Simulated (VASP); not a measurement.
# SnO: single point with PBEsol

The system is SnO.

```xyz
4
Lattice="3.3550 0.0000 0.0000 0.0000 5.6741 0.0000 0.0000 0.0000 4.2220" Properties=species:S:1:pos:R:3 pbc="T T T"
Sn    0.0059    1.3264    2.1698
Sn    1.6725    4.3496    0.0513
O     0.0009    5.0349    3.0894
O     1.6700    0.6249    1.0274
```

```json
{
  "Program": "VASP 6.6.1",
  "Task": "single point",
  "Functional": "PBEsol",
  "Potentials or basis": "VASP PAW PBE potentials, release 64 (Sn_d, O)",
  "Cutoff": "600 eV",
  "k mesh": "4 × 2 × 3",
  "Occupations": "gaussian, width 0.01 eV",
  "Spin": "no spin polarisation"
}
```

| Property | Result |
| --- | --- |
| Pressure | -3.5 GPa |
| Largest force | 0.477 eV/Å |
| Band gap on the k mesh | 1.60 eV (least direct gap 2.55 eV) |

Forces in eV/Å, atoms in the order of the input:
```
Sn  -0.074 -0.441 -0.003
Sn   0.026  0.467 -0.091
O   -0.034  0.241  0.220
O    0.082 -0.267 -0.127
```

Stress tensor (GPa, compression positive):
```
-3.72 -0.11 -0.09
-0.11 -3.86 -0.15
-0.09 -0.15 -2.98
```

Levels at points of the mesh, in eV from the valence-band top:
| k point | band 17 | band 18 | band 19 | band 20 | band 21 | band 22 | band 23 | band 24 |
| --- | --- | --- | --- | --- | --- | --- | --- | --- |
| (0.00, 0.00, 0.00) | -3.42 | -2.62 | -2.03 | 0.00 | 2.62 | 3.11 | 5.76 | 5.86 |
| (0.50, 0.00, 0.00) | -2.54 | -2.52 | -1.24 | -1.22 | 2.51 | 2.63 | 5.38 | 5.42 |
| (0.00, 0.50, 0.00) | -3.74 | -2.64 | -1.56 | -1.32 | 3.26 | 3.86 | 4.77 | 4.94 |
| (0.50, 0.50, 0.00) | -2.62 | -2.57 | -0.89 | -0.89 | 1.83 | 1.86 | 6.19 | 6.25 |

Run time: 22 s on 1 thread of Intel Xeon 8481C, with other jobs on the host, peak memory 0.22 GiB.

Caveat: the k points lie up to 0.55 Å⁻¹ apart; the PAW data sets were made with another functional, which shifts forces and pressure a little; spin-orbit coupling is left out, which moves the levels of the heavy elements. A k mesh can miss the band edges.
